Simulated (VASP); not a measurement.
# C (P6_3/mmc) in VASP: notebook

The runs below take C through single point, relaxation of cell and atoms, with PBE+D3(BJ).

All numbers are computed with VASP 6.6.1; they aren't measurements. Logs are shortened: lines on timing, memory, paths and dates and some standing lists are left out, and cuts for length are marked.

### 1 The cell of the first run

It takes space group P6_3/mmc (No. 194, hexagonal). The conventional cell has a = 2.465 Å, b = 2.465 Å, c = 6.740 Å, α = 90.00°, β = 90.00°, γ = 120.00°. Within 1.9 Å of C (site symmetry -6m2) lie 3 C at 1.42 Å. C (site symmetry -6m2) has 3 C at 1.42 Å within 1.9 Å.

### 2 Single point, PBE+D3(BJ)

INCAR reads:

```
  PREC = Accurate
  ENCUT = 520
  EDIFF = 1E-6
  ISMEAR = -1
  SIGMA = 0.15
  LREAL = F
  LASPH = T
  NELM = 60
  ALGO = Normal
  ISIF = 2
  LWAVE = F
  LCHARG = F
  GGA = PE
  IVDW = 12
  NBANDS = 16
```

KPOINTS reads:

```
regular mesh
0
Gamma
  21 21 6
```

POSCAR reads:

```
C
1.0
    2.4649823387      0.0000000000      0.0000000000
   -1.2324911694      2.1347373252      0.0000000000
    0.0000000000      0.0000000000      6.7403355157
C
4
Direct
    0.0000000000      0.0000000000      0.2500000000
    0.0000000000      0.0000000000      0.7500000000
    0.3333333333      0.6666666667      0.2500000000
    0.6666666667      0.3333333333      0.7500000000
```

Potentials or basis: VASP PAW PBE potentials, release 64 (C).

The run is started by

```
> cat potpaw_PBE.64/C/POTCAR > POTCAR
> mpirun -np 1 vasp_std > vasp.out
```

OUTCAR:

```text
PREC = Accurate
   ENCUT = 520
   EDIFF = 1E-6
   ISMEAR = -1
   LREAL = F
   LASPH = T
   NELM = 60
   ISIF = 2
   GGA = PE
   IVDW = 12
 IVDW          = 12

 ion  position               nearest neighbor table
   1  0.000  0.000  0.250-   3 1.42   3 1.42   3 1.42
   2  0.000  0.000  0.750-   4 1.42   4 1.42   4 1.42
   3  0.333  0.667  0.250-   1 1.42   1 1.42   1 1.42
   4  0.667  0.333  0.750-   2 1.42   2 1.42   2 1.42

  LATTYP: Found a hexagonal cell.
 ALAT       =     2.4649823387
 C/A-ratio  =     2.7344356225

  Lattice vectors:

 A1 = (   2.4649823387,   0.0000000000,   0.0000000000)
 A2 = (  -1.2324911694,   2.1347373252,   0.0000000000)
 A3 = (   0.0000000000,   0.0000000000,   6.7403355157)

Analysis of symmetry for initial positions (statically):
=====================================================================
 Subroutine PRICEL returns:
 Original cell was already a primitive cell.

 Routine SETGRP: Setting up the symmetry group for a
 hexagonal supercell.

 Subroutine GETGRP returns: Found 24 space group operations
 (whereof 12 operations were pure point group operations)
 out of a pool of 24 trial point group operations.

The static configuration has the point symmetry D_3d.
 The point group associated with its full space group is D_6h.

Analysis of symmetry for dynamics (positions and initial velocities):
=====================================================================
 Subroutine PRICEL returns:
 Original cell was already a primitive cell.

 Routine SETGRP: Setting up the symmetry group for a
 hexagonal supercell.

 Subroutine GETGRP returns: Found 24 space group operations
 (whereof 12 operations were pure point group operations)
 out of a pool of 24 trial point group operations.

The dynamic configuration has the point symmetry D_3d.
 The point group associated with its full space group is D_6h.

 Subroutine INISYM returns: Found 24 space group operations
 (whereof 12 operations are pure point group operations),
 and found     1 'primitive' translations

----------------------------------------------------------------------------------------

                                     Primitive cell

  volume of cell :      35.4683

  direct lattice vectors                    reciprocal lattice vectors
     2.464982339  0.000000000  0.000000000     0.405682420  0.234220854  0.000000000
    -1.232491169  2.134737325  0.000000000     0.000000000  0.468441709  0.000000000
     0.000000000  0.000000000  6.740335516     0.000000000  0.000000000  0.148360567

  length of vectors
[... 90 lines left out ...]
   IBRION =     -1    ionic relax: 0-MD 1-quasi-New 2-CG
   NFREE  =      0    steps in history (QN), initial steepest desc. (CG)
   ISIF   =      2    stress and relaxation
   ISYM   =      2    0-nonsym 1-usesym 2-fastsym
   POTIM  = 0.5000    time-step for ionic-motion
   TEBEG  =    0.0;   TEEND  =   0.0 temperature during run
   PSTRESS=    0.0 pullay stress
   NELECT =      16.0000    total number of electrons
   NUPDOWN=      -1.0000    fix difference up-down
   EMIN   =  10.00;   EMAX   =-10.00  energy-range for DOS
   EFERMI =   0.00;   METHOD = LEGACY
   ISMEAR =    -1;   SIGMA  =   0.15  broadening in eV -4-tet -1-fermi 0-gaus
   EFERMI_NEDOS =   21; number of points for ismear=-14 and -15
   IALGO  =     38    algorithm
   IMIX   =      4    mixing-type and parameters
     AMIX     =   0.40;   BMIX     =  1.00
     AMIX_MAG =   1.60;   BMIX_MAG =  1.00
  volume/ion in A,a.u.               =       8.87        59.84
  Fermi-wavevector in a.u.,A,eV,Ry     =   1.255553  2.372650 21.448391  1.576412
  Thomas-Fermi vector in A             =   2.389304
   LORBIT       =      0    0 simple, 1 ext, 2 COOP (PROOUT), +10 PAW based schemes
   GGA     = PE    functional components
   LHFCALC =     F    Hartree Fock is set to
   AEXX    =    0.0000 exact exchange contribution
   IVDW    =    12    specifies the selected vdW correction
   LEPSILON=     F    determine dielectric tensor
   LRPA    =     F    only Hartree local field effects (RPA)
 non-spin polarized calculation
  energy-cutoff  :      520.00
  volume of cell :       35.47
 maximum number of plane-waves:       979
   NGX =  9   NGY =  9   NGZ = 25

 number of electron      15.9999994 magnetization

 Free energy of the ion-electron system (eV)
  ---------------------------------------------------
  ext. energy  EPLUGINS =         0.00000000
  ---------------------------------------------------
  free energy    TOTEN  =       -36.85008885 eV

  energy without entropy =      -36.84524750  energy(sigma->0) =      -36.84766818

 E-fermi :   4.6512     XC(G=0): -10.2926

 val. band max:        4.6504831001   @ k =   0.3333   0.3333   0.5000
 cond. band min:       4.9685291156   @ k =   0.3333   0.3333   0.3333
 fundamental gap:      0.3180460156
 Fermi energy:         4.6512114132

 k-point     1 :       0.0000    0.0000    0.0000
  band No.  band energies     occupation
      1     -15.0091      2.00000
      2     -14.7192      2.00000
      3      -3.8561      2.00000
      4      -1.9337      2.00000
      5       1.6206      2.00000
      6       1.6206      2.00000
[... 433 lines left out ...]
      3      -2.5449      2.00000
      4      -2.4679      2.00000
      5      -2.0458      2.00000
      6      -0.8751      2.00000
[... 8 lines left out ...]
     15      16.5349      0.00000
     16      16.7493      0.00000

 [... further k-points ...]

------------------------ aborting loop because EDIFF is reached ----------------------------------------

 Edisp (eV)   -0.62200

 E8    (eV) :    -0.1761

  FORCE on cell =-STRESS in cart. coord.  units (eV):
  Direction    XX          YY          ZZ          XY          YZ          ZX
  --------------------------------------------------------------------------------------
  -------------------------------------------------------------------------------------
  Total       0.15665     0.15665    -0.02277    -0.00000    -0.00000     0.00000
  in kB       7.07625     7.07625    -1.02868    -0.00000    -0.00000     0.00000
  external pressure =        4.37 kB  Pullay stress =        0.00 kB

 VOLUME and BASIS-vectors are now :
 -----------------------------------------------------------------------------
  energy-cutoff  :      520.00
  volume of cell :       35.47
      direct lattice vectors                 reciprocal lattice vectors
     2.464982339  0.000000000  0.000000000     0.405682420  0.234220854  0.000000000
    -1.232491169  2.134737325  0.000000000     0.000000000  0.468441709  0.000000000
     0.000000000  0.000000000  6.740335516     0.000000000  0.000000000  0.148360567

 POSITION                                       TOTAL-FORCE (eV/Angst)
 -----------------------------------------------------------------------------------
      0.00000      0.00000      1.68508         0.000000     -0.000000     -0.000000
      0.00000      0.00000      5.05525        -0.000000     -0.000000     -0.000000
     -0.00000      1.42316      1.68508         0.000000     -0.000000     -0.000000
      1.23249      0.71158      5.05525        -0.000000      0.000000      0.000000
 -----------------------------------------------------------------------------------
    total drift:                                0.000000     -0.000000      0.000000

  FREE ENERGIE OF THE ION-ELECTRON SYSTEM (eV)
  ---------------------------------------------------
  free  energy   TOTEN  =       -37.4720862289 eV

  energy  without entropy=      -37.4672448787  energy(sigma->0) =      -37.46966555
```

Run time: 44 s. Hardware: 1 thread of Intel Xeon Platinum 8488C (Sapphire Rapids), shared host; peak memory 0.2 GiB.

Results:

* Free energy: -37.4721 eV
* Pressure: 0.4 GPa
* Band gap on the k mesh: zero (bands 8 and 9 overlap by 0.02 eV)
* Dispersion energy per atom: -0.155 eV

### 3 Relaxation of cell and atoms, PBE+D3(BJ)

INCAR reads:

```
ALGO = Normal
EDIFF = 1E-6
EDIFFG = -0.001
ENCUT = 600
GGA = PE
IBRION = 2
ISIF = 3
ISMEAR = -1
IVDW = 12
LASPH = T
LCHARG = F
LREAL = F
LWAVE = F
NELM = 60
NSW = 80
PREC = Accurate
SIGMA = 0.15
```

KPOINTS reads:

```
k-points
0
Gamma
  21 21 6
```

POSCAR reads:

```
C
1.0
    2.4649740391      0.0000000000      0.0000000000
   -1.2324870196      2.1347301375      0.0000000000
    0.0000000000      0.0000000000      6.7441727485
C
4
Direct
    0.0000000000      0.0000000000      0.2500000000
    0.0000000000      0.0000000000      0.7500000000
    0.3333333333      0.6666666667      0.2500000000
    0.6666666667      0.3333333333      0.7500000000
```

Potentials or basis: VASP PAW PBE potentials, release 64 (C).

The run is started by

```
> cat potpaw_PBE.64/C/POTCAR > POTCAR
> mpirun -np 1 vasp_std > vasp.out
```

Wall time 3.2 min (1 thread of Intel Xeon Platinum 8488C (Sapphire Rapids), shared host); peak memory 0.23 GiB.

The run converged. Its results:

```yaml
Free_energy: -37.4820 eV
Relaxed_volume: 8.78 Å³/atom
Relaxed_cell: a = 2.465 Å, b = 2.465 Å, c = 6.675 Å, α = 90.00°, β = 90.00°, γ = 120.00°
Space_group_after_relaxing_to_0.1_Å: P6_3/mmc (No. 194)
Energy_gained_by_relaxing: 0.1 meV/atom
Ionic_steps: 10
Pressure_after_relaxing: 0.0 GPa
Band_gap_on_the_k_mesh: zero (bands 8 and 9 overlap by 0.03 eV)
Dispersion_energy_per_atom: -0.157 eV
```

The path:
```tsv
step	energy change (eV)	largest force (eV/Å)	pressure (GPa)	volume (Å³)
1	0.0000	0.0000	0.02	35.49
2	0.0000	0.0000	-0.42	35.49
3	0.0000	0.0000	-0.28	35.49
4	-0.0001	0.0000	-0.27	35.47
5	-0.0002	0.0000	-0.24	35.41
6	-0.0003	0.0000	-0.29	35.30
7	-0.0003	0.0000	-0.26	35.06
8	-0.0004	0.0000	-0.26	35.16
9	-0.0002	0.0000	0.81	35.05
10	-0.0004	0.0000	-0.01	35.13
```

Final structure:
```
C
1.0
     2.46526    0.00000    0.00000
    -1.23263    2.13498    0.00000
     0.00000    0.00000    6.67541
C
4
Direct
  0.00000 0.00000 0.25000
  0.00000 0.00000 0.75000
  0.33333 0.66667 0.25000
  0.66667 0.33333 0.75000
```

Levels at points of the mesh, in eV from the Fermi level:
```tsv
k point	band 4	band 5	band 6	band 7	band 8	band 9	band 10	band 11	band 12
(0.00, 0.00, 0.00)	-6.53	-3.03	-3.03	-3.01	-3.01	4.32	8.31	8.31	8.36
(0.00, 0.00, 0.50)	-7.64	-3.02	-3.02	-3.02	-3.02	7.00	7.00	8.33	8.33
```

The gap in the log of VASP goes by the Fermi energy; the results here count the filled bands.